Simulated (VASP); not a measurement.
# CuI (F-43m) in VASP: single point with r2SCAN

Aim: the single point of CuI with r2SCAN.

Everything below comes from runs of VASP 6.6.1. Logs are shortened: lines on timing, memory, paths and dates and some standing lists are left out, and cuts for length are marked.

## (1) The cell of the first run

Symmetry: F-43m, No. 216, cubic system. Conventional cell: a = 6.023 Å, b = 6.023 Å, c = 6.023 Å, α = 90.00°, β = 90.00°, γ = 90.00°. Within 3.4 Å of Cu (site symmetry -43m) lie 4 I at 2.61 Å. I (site symmetry -43m) has 4 Cu at 2.61 Å within 3.4 Å.

## (2) Single point, r2SCAN

Contents of POSCAR:

```
CuI
1.0
    0.0000000000      3.0117341508      3.0117341508
    3.0117341508      0.0000000000      3.0117341508
    3.0117341508      3.0117341508      0.0000000000
Cu I
1 1
Direct
    0.2500000000      0.2500000000      0.2500000000
    0.0000000000      0.0000000000      0.0000000000
```

Contents of INCAR.step1:

```
SYSTEM = CuI
PREC = Accurate ; ENCUT = 660
ISMEAR = 0 ; SIGMA = 0.02
LREAL = .False. ; LASPH = .True.
NELM = 120 ; NBANDS = 16
GGA = PE ; ALGO = Normal
EDIFF = 1E-5 ; LWAVE = .True.
LCHARG = .False. ; GGA_COMPAT = .False.
```

Contents of INCAR.step2:

```
SYSTEM = CuI
PREC = Accurate ; ENCUT = 660
EDIFF = 1E-6 ; ISMEAR = 0
SIGMA = 0.02 ; LREAL = .False.
LASPH = .True. ; NELM = 120
ALGO = Normal ; ISIF = 2
LWAVE = .False. ; LCHARG = .True.
METAGGA = R2SCAN ; LMIXTAU = .True.
LELF = .True. ; LVHAR = .True.
NBANDS = 16 ; ISTART = 1
GGA_COMPAT = .False.
```

Contents of KPOINTS:

```
Automatic mesh
0
Gamma
  8 8 8
  0 0 0
```

Potentials or basis: VASP PAW PBE potentials, release 64 (Cu, I).

On the command line:

```console
> cat potpaw_PBE.64/Cu/POTCAR potpaw_PBE.64/I/POTCAR > POTCAR
> cp INCAR.step1 INCAR
> mpirun -np 1 vasp_std > vasp.out
> cp INCAR.step2 INCAR
> mpirun -np 1 vasp_std > vasp.out
```

OUTCAR:

```text
SYSTEM = CuI
   PREC = Accurate
   ENCUT = 660
   EDIFF = 1E-6
   ISMEAR = 0
   LREAL = .False.
   LASPH = .True.
   NELM = 120
   ISIF = 2
   METAGGA = R2SCAN
   ISTART = 1

 ion  position               nearest neighbor table
   1  0.250  0.250  0.250-   2 2.61   2 2.61   2 2.61   2 2.61
   2  0.000  0.000  0.000-   1 2.61   1 2.61   1 2.61   1 2.61

  LATTYP: Found a face centered cubic cell.
 ALAT       =     6.0234683016

  Lattice vectors:

 A1 = (   0.0000000000,   3.0117341508,   3.0117341508)
 A2 = (   3.0117341508,   0.0000000000,   3.0117341508)
 A3 = (   3.0117341508,   3.0117341508,   0.0000000000)

Analysis of symmetry for initial positions (statically):
=====================================================================
 Subroutine PRICEL returns:
 Original cell was already a primitive cell.

 Routine SETGRP: Setting up the symmetry group for a
 face centered cubic supercell.

 Subroutine GETGRP returns: Found 24 space group operations
 (whereof 24 operations were pure point group operations)
 out of a pool of 48 trial point group operations.

The static configuration has the point symmetry T_d .

Analysis of symmetry for dynamics (positions and initial velocities):
=====================================================================
 Subroutine PRICEL returns:
 Original cell was already a primitive cell.

 Routine SETGRP: Setting up the symmetry group for a
 face centered cubic supercell.

 Subroutine GETGRP returns: Found 24 space group operations
 (whereof 24 operations were pure point group operations)
 out of a pool of 48 trial point group operations.

The dynamic configuration has the point symmetry T_d .

 Subroutine INISYM returns: Found 24 space group operations
 (whereof 24 operations are pure point group operations),
 and found     1 'primitive' translations

----------------------------------------------------------------------------------------

                                     Primitive cell

  volume of cell :      54.6361

  direct lattice vectors                    reciprocal lattice vectors
     0.000000000  3.011734151  3.011734151    -0.166017309  0.166017309  0.166017309
     3.011734151  0.000000000  3.011734151     0.166017309 -0.166017309  0.166017309
     3.011734151  3.011734151  0.000000000     0.166017309  0.166017309 -0.166017309

  length of vectors
     4.259235282  4.259235282  4.259235282     0.287550415  0.287550415  0.287550415

  position of ions in fractional coordinates (direct lattice)
     0.250000000  0.250000000  0.250000000
     0.000000000  0.000000000  0.000000000

  ion indices of the primitive-cell ions
   primitive index   ion index
                 1           1
                 2           2

----------------------------------------------------------------------------------------

 KPOINTS: Automatic mesh

Automatic generation of k-mesh.
 Grid dimensions read from file:
 generate k-points for:    8    8    8

 Generating k-lattice:

  Cartesian coordinates                     Fractional coordinates (reciprocal lattice)
    -0.020752164  0.020752164  0.020752164     0.125000000  0.000000000  0.000000000
     0.020752164 -0.020752164  0.020752164     0.000000000  0.125000000  0.000000000
     0.020752164  0.020752164 -0.020752164     0.000000000  0.000000000  0.125000000

  Length of vectors
     0.035943802  0.035943802  0.035943802

  Shift w.r.t. Gamma in fractional coordinates (k-lattice)
     0.000000000  0.000000000  0.000000000

 Subroutine IBZKPT returns following result:
 ===========================================

 Found     29 irreducible k-points:

 Following reciprocal coordinates:
            Coordinates               Weight
  0.000000  0.000000  0.000000      1.000000
  0.125000  0.000000  0.000000      8.000000
  0.250000  0.000000  0.000000      8.000000
  0.375000  0.000000  0.000000      8.000000
  0.500000  0.000000  0.000000      4.000000
  0.125000  0.125000  0.000000      6.000000
[... 16 lines left out ...]
  0.500000  0.250000  0.125000     48.000000
 -0.375000  0.250000  0.125000     24.000000
 [... further k-points ...]
   k-points           NKPTS =     29   k-points in BZ     NKDIM =     29   number of bands    NBANDS=     16
   number of dos      NEDOS =    301   number of ions     NIONS =      2
   total plane-waves  NPLWV =  46656
   dimension x,y,z NGX =    36 NGY =   36 NGZ =   36
   dimension x,y,z NGXF=    72 NGYF=   72 NGZF=   72
   ions per type =               1   1
   NGX,Y,Z   is equivalent  to a cutoff of  14.05, 14.05, 14.05 a.u.
   NGXF,Y,Z  is equivalent  to a cutoff of  28.10, 28.10, 28.10 a.u.
 SYSTEM =  CuI
   PREC   = accura    normal or accurate (medium, high low for compatibility)
   ISTART =      1    job   : 0-new  1-cont  2-samecut
   ICHARG =      0    charge: 1-file 2-atom 10-const
   ISPIN  =      1    spin polarized calculation?
   LNONCOLLINEAR =      F non collinear calculations
   LSORBIT =      F    spin-orbit coupling
   LASPH  =      T    aspherical Exc in radial PAW
   ENCUT  =  660.0 eV  48.51 Ry    6.96 a.u.   8.92  8.92  8.92*2*pi/ulx,y,z
   NELM   =    120;   NELMIN=  2; NELMDL=  0     # of ELM steps
   EDIFF  = 0.1E-05   stopping-criterion for ELM
   LREAL  =      F    real-space projection
   EDIFFG = 0.1E-04   stopping-criterion for IOM
   NSW    =      0    number of steps for IOM
   IBRION =     -1    ionic relax: 0-MD 1-quasi-New 2-CG
   NFREE  =      0    steps in history (QN), initial steepest desc. (CG)
   ISIF   =      2    stress and relaxation
   ISYM   =      2    0-nonsym 1-usesym 2-fastsym
   POTIM  = 0.5000    time-step for ionic-motion
   TEBEG  =    0.0;   TEEND  =   0.0 temperature during run
   PSTRESS=    0.0 pullay stress
   NELECT =      18.0000    total number of electrons
   NUPDOWN=      -1.0000    fix difference up-down
   EMIN   =  10.00;   EMAX   =-10.00  energy-range for DOS
   EFERMI =   0.00;   METHOD = LEGACY
   ISMEAR =     0;   SIGMA  =   0.02  broadening in eV -4-tet -1-fermi 0-gaus
   EFERMI_NEDOS =   21; number of points for ismear=-14 and -15
   IALGO  =     38    algorithm
   IMIX   =      4    mixing-type and parameters
     AMIX     =   0.40;   BMIX     =  1.00
     AMIX_MAG =   1.60;   BMIX_MAG =  1.00
  volume/ion in A,a.u.               =      27.32       184.35
  Fermi-wavevector in a.u.,A,eV,Ry     =   1.130678  2.136672 17.394141  1.278433
  Thomas-Fermi vector in A             =   2.267375
   LORBIT       =      0    0 simple, 1 ext, 2 COOP (PROOUT), +10 PAW based schemes
   METAGGA = R2SCAN    functional components
   LHFCALC =     F    Hartree Fock is set to
   AEXX    =    0.0000 exact exchange contribution
   IVDW    =     0    specifies the selected vdW correction
   LEPSILON=     F    determine dielectric tensor
   LRPA    =     F    only Hartree local field effects (RPA)
 non-spin polarized calculation
 Gauss-broadening in eV      SIGMA  =   0.02
  energy-cutoff  :      660.00
  volume of cell :       54.64
 maximum number of plane-waves:      2129
   NGX = 17   NGY = 17   NGZ = 17

 number of electron      17.9999999 magnetization

 Free energy of the ion-electron system (eV)
  ---------------------------------------------------
  ext. energy  EPLUGINS =         0.00000000
  ---------------------------------------------------
  free energy    TOTEN  =       -35.79786374 eV

  energy without entropy =      -35.79786374  energy(sigma->0) =      -35.79786374

 E-fermi :   4.5780     XC(G=0):  -9.5466

 val. band max:        4.4729837943   @ k =   0.0000   0.0000   0.0000
 cond. band min:       6.1458734039   @ k =   0.0000   0.0000   0.0000
 fundamental gap:      1.6728896095
 Fermi energy:         4.5779633324

 k-point     1 :       0.0000    0.0000    0.0000
  band No.  band energies     occupation
      1     -10.1587      2.00000
      2       0.5828      2.00000
      3       0.5828      2.00000
      4       0.5828      2.00000
      5       2.5560      2.00000
      6       2.5560      2.00000
[... 8 lines left out ...]
     15      14.5045      0.00000
     16      14.5045      0.00000

 k-point     2 :       0.1250    0.0000    0.0000
  band No.  band energies     occupation
      1     -10.0792      2.00000
      2       0.2832      2.00000
      3       0.5884      2.00000
      4       0.5884      2.00000
      5       2.5495      2.00000
      6       2.5495      2.00000
[... 8 lines left out ...]
     15      13.8126      0.00000
     16      13.9403      0.00000

 k-point     3 :       0.2500    0.0000    0.0000
  band No.  band energies     occupation
      1      -9.8748      2.00000
      2      -0.4410      2.00000
      3       0.5990      2.00000
      4       0.5990      2.00000
      5       2.5461      2.00000
      6       2.5461      2.00000
[... 8 lines left out ...]
     15      13.6135      0.00000
     16      13.8263      0.00000

 k-point     4 :       0.3750    0.0000    0.0000
  band No.  band energies     occupation
      1      -9.6494      2.00000
      2      -1.1532      2.00000
      3       0.6046      2.00000
      4       0.6046      2.00000
      5       2.5664      2.00000
      6       2.5664      2.00000
[... 8 lines left out ...]
     15      14.6113      0.00000
     16      14.6113      0.00000
[... 324 lines left out ...]
 k-point    22 :       0.3750    0.2500    0.1250
  band No.  band energies     occupation
      1      -9.7157      2.00000
      2      -0.6433      2.00000
      3       0.3476      2.00000
      4       0.5803      2.00000
      5       2.4814      2.00000
      6       2.5955      2.00000
[... 8 lines left out ...]
     15      15.3164      0.00000
     16      16.4375      0.00000

 k-point    23 :       0.5000    0.2500    0.1250
  band No.  band energies     occupation
      1      -9.5282      2.00000
      2      -1.0055      2.00000
      3       0.1131      2.00000
      4       0.5632      2.00000
      5       2.5042      2.00000
      6       2.5688      2.00000
[... 8 lines left out ...]
     15      15.7490      0.00000
     16      16.5212      0.00000

 k-point    24 :      -0.3750    0.2500    0.1250
  band No.  band energies     occupation
      1      -9.4456      2.00000
      2      -1.1625      2.00000
      3       0.0132      2.00000
      4       0.5482      2.00000
      5       2.4798      2.00000
      6       2.5656      2.00000
[... 8 lines left out ...]
     15      15.7508      0.00000
     16      16.4403      0.00000

 [... further k-points ...]
[... 5 lines left out ...]
  --------------------------------------------------------------------------------------
  -------------------------------------------------------------------------------------
  Total       -0.0260641     -0.0260641     -0.0260641      0.0000000      0.0000000     -0.0000000
  in kB       -0.7643162     -0.7643162     -0.7643162      0.0000000      0.0000000     -0.0000000
  external PRESSURE =      -0.7643162 kB  Pullay stress =       0.0000000 kB

 VOLUME and BASIS-vectors are now :
 -----------------------------------------------------------------------------
  energy-cutoff  :      660.00
  volume of cell :       54.64
      direct lattice vectors                 reciprocal lattice vectors
     0.000000000  3.011734151  3.011734151    -0.166017309  0.166017309  0.166017309
     3.011734151  0.000000000  3.011734151     0.166017309 -0.166017309  0.166017309
     3.011734151  3.011734151  0.000000000     0.166017309  0.166017309 -0.166017309

 POSITION                                       TOTAL-FORCE (eV/Angst)
 -----------------------------------------------------------------------------------
      1.50587      1.50587      1.50587         0.000000     -0.000000     -0.000000
      0.00000      0.00000      0.00000        -0.000000      0.000000      0.000000
 -----------------------------------------------------------------------------------
    total drift:                               -0.000000     -0.000000     -0.000000

  FREE ENERGIE OF THE ION-ELECTRON SYSTEM (eV)
  ---------------------------------------------------
  free  energy   TOTEN  =       -35.7978637426 eV

  energy  without entropy=      -35.7978637426  energy(sigma->0) =      -35.79786374
```

It took 2.6 min on 1 thread of Intel Xeon 8481C, shared host; peak memory 0.23 GiB.

What came out:

```
Free energy            : -35.7979 eV
Pressure               : -0.1 GPa
Band gap on the k mesh : 1.67 eV
```

Levels at points of the mesh, in eV from the valence-band top:
| k point | band 5 | band 6 | band 7 | band 8 | band 9 | band 10 | band 11 | band 12 | band 13 | band 14 |
| --- | --- | --- | --- | --- | --- | --- | --- | --- | --- | --- |
| (0.00, 0.00, 0.00) | -1.92 | -1.92 | 0.00 | 0.00 | 0.00 | 1.67 | 5.22 | 5.22 | 5.22 | 8.68 |
| (0.50, 0.00, 0.00) | -1.89 | -1.89 | -1.85 | -0.74 | -0.74 | 2.57 | 5.73 | 5.73 | 7.75 | 9.76 |
| (0.50, 0.50, 0.00) | -1.96 | -1.84 | -1.82 | -1.57 | -1.57 | 2.90 | 3.17 | 9.94 | 10.51 | 10.51 |

Caveat: the PAW data sets were made with another functional, which shifts forces and pressure a little; spin-orbit coupling is left out, which moves the levels of the heavy elements.
